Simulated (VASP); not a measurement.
A run of VASP 6.6.1 is set up as follows.

INCAR

```
PREC = Accurate
ENCUT = 520
EDIFF = 1E-6
ISMEAR = 0
SIGMA = 0.05
LREAL = F
LASPH = T
NELM = 60
ALGO = Normal
ISIF = 2
LWAVE = F
LCHARG = F
GGA = PE
NBANDS = 15
```

Contents of KPOINTS:

```
regular mesh
0
Gamma
  8 8 8
```

Contents of POSCAR:

```
KF
1.0
    0.0000000000      2.7105354767      3.0154707178
    2.5207979933      0.0000000000      3.0154707178
    2.5207979933      2.7105354767      0.0000000000
K F
1 1
Direct
    0.0000000000      0.0000000000      0.0000000000
    0.5000000000      0.5000000000      0.5000000000
```

Potentials or basis: VASP PAW PBE potentials, release 64 (K_sv, F).

Launch:

```console
$ cat potpaw_PBE.64/K_sv/POTCAR potpaw_PBE.64/F/POTCAR > POTCAR
$ mpirun -np 1 vasp_std > vasp.out
```

**Question.** Estimate the pressure.

**Answer.** 0.7 GPa.

**Question.** Predict the band gap on the k mesh.

**Answer.** 5.57 eV.

Stress tensor (GPa, compression positive):
```
 4.88  0.00  0.00
 0.00 -0.08  0.00
 0.00  0.00 -2.58
```

Caveat: the cell differs from its parent crystal (normal strain along x -0.0700, normal strain along z +0.1125); the stress differs along the axes, from -3 to 5 GPa. A k mesh can miss the band edges.

Time and hardware: a run of the PBE single point behind this (2 atoms in its input) took 31 s of wall time on one MPI rank of Intel Xeon 6975P-C (Granite Rapids). The host was shared with other jobs.
